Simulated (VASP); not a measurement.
## Mg: single point with PBE

Mg:

```
Mg
1.0
     3.19601    0.00000    0.00000
    -1.59801    2.76783    0.00000
     0.00000    0.00000   20.74393
Mg
8
Direct
  0.00000 0.00000 0.00000
  0.33333 0.66667 0.12500
  0.00000 0.00000 0.25000
  0.33333 0.66667 0.37500
  0.00000 0.00000 0.50000
  0.33333 0.66667 0.62500
  0.00000 0.00000 0.75000
  0.33333 0.66667 0.87500
```

```yaml
Program: VASP 6.6.1
Task: single point
Functional: PBE
Potentials_or_basis: VASP PAW PBE potentials, release 64 (Mg)
Cutoff: 520 eV
k_mesh: 18 × 18 × 4
Occupations: methfessel-paxton, width 0.1 eV
Spin: no spin polarisation
```

```yaml
Pressure: -0.1 GPa
Band_gap_on_the_k_mesh: zero (bands 8 and 9 overlap by 2.22 eV)
```

Stress tensor (GPa, compression positive):
```
-0.03  0.00  0.00
 0.00 -0.03  0.00
 0.00  0.00 -0.34
```

Levels at points of the mesh, in eV from the Fermi level:
| k point | band 4 | band 5 | band 6 | band 7 | band 8 | band 9 | band 10 | band 11 | band 12 | band 13 |
| --- | --- | --- | --- | --- | --- | --- | --- | --- | --- | --- |
| (0.00, 0.00, 0.00) | -5.53 | -5.53 | -3.82 | -3.82 | -1.67 | -1.23 | 1.53 | 1.53 | 5.05 | 5.05 |
| (0.50, 0.00, 0.00) | -1.82 | -1.80 | -1.80 | -1.09 | -1.09 | -0.44 | -0.44 | 0.90 | 0.90 | 0.93 |
| (0.00, 0.00, 0.50) | -6.14 | -4.76 | -4.76 | -2.73 | -2.73 | -0.02 | -0.02 | 3.22 | 3.22 | 7.00 |
| (0.50, 0.00, 0.50) | -2.04 | -1.44 | -1.44 | -1.41 | -1.41 | 0.03 | 0.03 | 0.08 | 0.08 | 1.91 |

Wall time 2.8 min on 1 thread of Intel(R) Xeon(R) Processor (Emerald Rapids), on a shared host, peak memory 0.47 GiB.
